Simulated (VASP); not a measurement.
Zn:

```
Zn
1.0
     1.48317    0.85631    1.91526
    -1.48317    0.85631    1.91526
     0.00000   -1.71262    1.91526
Zn
1
Direct
  0.00000 0.00000 0.00000
```

```yaml
Program: VASP 6.6.1
Task: relaxation of cell and atoms
Functional: PBEsol
Potentials_or_basis: VASP PAW PBE potentials, release 64 (Zn)
Cutoff: 600 eV
k_mesh: 24 × 24 × 24
Occupations: gaussian, width 0.1 eV
Spin: no spin polarisation
```

At the start: pressure 2.3 GPa; volume 14.59 Å³/atom.

Q: Where does the relaxation end?

A: Over 12 steps the energy falls by 73.8 meV/atom and the volume is 14.21 Å³/atom (-2.7 %); space group R-3m (No. 166, to 0.1 Å) before, Fm-3m (No. 225, to 0.1 Å).

The path:
```tsv
step	energy change (eV)	largest force (eV/Å)	pressure (GPa)	volume (Å³)
1	0.0000	0.0000	2.34	14.59
2	-0.0398	0.0000	-0.77	15.03
3	-0.0486	0.0000	-3.93	15.44
4	-0.0492	0.0000	-4.65	15.37
5	-0.0706	0.0000	-1.43	14.55
6	-0.0733	0.0000	1.05	14.11
7	-0.0733	0.0000	0.38	14.21
8	-0.0735	0.0000	0.03	14.24
9	-0.0737	0.0000	-0.31	14.31
10	-0.0738	0.0000	-0.38	14.26
11	-0.0738	0.0000	-1.03	14.24
12	-0.0738	0.0000	-0.04	14.21
```

Final structure:
```
Zn
1.0
     1.36278    0.78680    2.20827
    -1.36278    0.78680    2.20827
     0.00000   -1.57360    2.20827
Zn
1
Cartesian
  -1.3628 -0.7868 4.4165
```

Caveat: the PAW data sets were made with another functional, which shifts forces and pressure a little.

Time and hardware: the PBEsol cell relaxation behind this took 23 min of wall time on one MPI rank of Intel Xeon 8259CL. The command was `mpirun -np 1 vasp_std > vasp.out`. The host was shared, so the time is rough.
